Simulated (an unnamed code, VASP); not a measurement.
## TiO2 in VASP and in the unnamed code

```
CELL_PARAMETERS angstrom
2.69926 -2.69933 -0.02014
2.69926 2.69933 -0.02014
-2.66264 0.00000 4.90986
ATOMIC_POSITIONS crystal
Ti 0.12501 0.87499 0.25000
Ti 0.87499 0.12501 0.75000
O 0.33022 0.08025 0.66046
O 0.66978 0.91975 0.33954
O 0.91975 0.66978 0.83954
O 0.08025 0.33022 0.16046
```

Alike in both runs: task single point; functional PBE; k mesh 6 × 6 × 6; occupations gaussian, width 0.05 eV; no spin polarisation; Hubbard terms Ti d U = 4.0 eV.

|  | VASP | unnamed code |
| --- | --- | --- |
| version | VASP 6.6.1 | unnamed code |
| potentials or method | VASP PAW PBE potentials, release 64 (Ti_sv, O) | scalar-relativistic, plane waves, PAW |
| plane-wave cutoff (eV) | 520 | 520 |
| valence electrons in the cell | 48 | 48 |

|  | VASP | unnamed code | unnamed code less VASP |
| --- | --- | --- | --- |
| gap on the k mesh at the Fermi level (eV) | 2.72 | 2.69 | -0.038 |
| least direct gap on the mesh (eV) | 2.97 | 2.92 | -0.049 |
| pressure (GPa) | 4.2 | 0.0 | -4.17 |
| traceless stress, the component that is largest in VASP (GPa) | -0.62 | 0.00 | +0.627 |
| rms of the force components (eV/Å) | 0.072 | 0.000 | -0.0713 |

The programs project onto different local orbitals, so the same U acts differently, and such runs can settle in different states. Atom by atom the forces differ by 0.071 eV/Å (rms over components).

How long it took:

- unnamed code: 8 s of wall time on 4 threads of an Arm Neoverse N1, started by `dft run input.yaml --threads 4 --pin off --max-ram 8192MiB --backend cpu --events-out ev --progress --plain --runs-dir out`.

Each time is that of a single run on a shared host, so it is rough. A run may also have computed things that aren't shown. The unnamed code was a development build. These times show the scale of the cost.
